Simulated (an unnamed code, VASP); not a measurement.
## One calculation of BN, two programs

Contents of INCAR:

```
PREC     = Accurate       # precision mode
ENCUT    = 600            # plane-wave cutoff, eV
EDIFF    = 1E-6           # SCF threshold, eV
ISMEAR   = 0              # smearing method
SIGMA    = 0.05           # smearing width, eV
LREAL    = F              # projectors in reciprocal space
LASPH    = T              # aspherical terms in the spheres
NELM     = 120            # most SCF steps
ALGO     = Normal         # electronic algorithm
ISIF     = 2              # what is computed and relaxed
LWAVE    = F              # write WAVECAR
LCHARG   = F              # write CHGCAR
GGA      = CA             # functional
NBANDS   = 11             # bands
GGA_COMPAT= F
```

KPOINTS

```
Automatic mesh
0
Gamma
  12 12 12
```

File POSCAR:

```
BN
1.0
    0.0000000000      1.8342207447      1.8342207447
    1.8342207447      0.0000000000      1.8342207447
    1.8843561117      1.8843561117     -0.0501353670
B N
1 1
Direct
    0.0000000000      0.0000000000      0.0000000000
    0.7500000000      0.7500000000      0.7500000000
```

Input for the unnamed code:

```yaml
crystal:
  lattice:
    - [0.0, 1.8342207447, 1.8342207447]
    - [1.8342207447, 0.0, 1.8342207447]
    - [1.8843561117, 1.8843561117, -0.050135367]
  atoms:
    - { symbol: B, position: [0.0, 0.0, 0.0] }
    - { symbol: "N", position: [0.75, 0.75, 0.75] }
basis:
  ecutwfc: 520.0
kpoints:
  mp_grid: { grid: [12, 12, 12] }
hamiltonian:
  xc: lda
  pseudopotentials: { kind: paw, paw: { folder: soft_1 } }
scf:
  occupations: { method: gaussian, width: 0.05 }
output:
  forces: true
  stress: true
  eigenvalues: true
```

Alike in both runs: task single point; functional LDA; k mesh 12 × 12 × 12; occupations gaussian, width 0.05 eV; no spin polarisation.

|  | VASP | unnamed code |
| --- | --- | --- |
| version | VASP 6.6.1 | unnamed code |
| potentials or method | VASP PAW LDA potentials, release 64 (B, N) | scalar-relativistic, plane waves, PAW |
| plane-wave cutoff (eV) | 600 | 520 |
| valence electrons in the cell | 8 | 8 |

|  | VASP | unnamed code | unnamed code less VASP |
| --- | --- | --- | --- |
| gap on the k mesh at the Fermi level (eV) | 4.15 | 4.16 | +0.009 |
| least direct gap on the mesh (eV) | 7.19 | 7.19 | +0.001 |
| rms of the force components (eV/Å) | 0.100 | 0.105 | +0.0049 |

The unnamed code warns that its potentials were made for another functional, while VASP's fit it. LDA's correlation is that of Perdew and Zunger in VASP and of Perdew and Wang (1992) in the unnamed code. Atom by atom the forces differ by 0.005 eV/Å (rms over components).

Cost of the runs:

|  | unnamed code | VASP |
| --- | --- | --- |
| wall time | 4.7 s | not given |
| run on | 1 thread | 1 core |
| processor | Arm Neoverse N1 | Intel Xeon Platinum 8375C (Ice Lake) |
| launch command | `dft run input.yaml --threads 1 --pin off --max-ram 2048MiB --backend cpu --events-out ev --progress --plain --runs-dir out` | `mpirun -np 1 vasp_std > vasp.out` |

Each time is that of a single run on a host shared with other jobs, which can slow it. A time includes anything else that the run computed. The unnamed code was a development build.
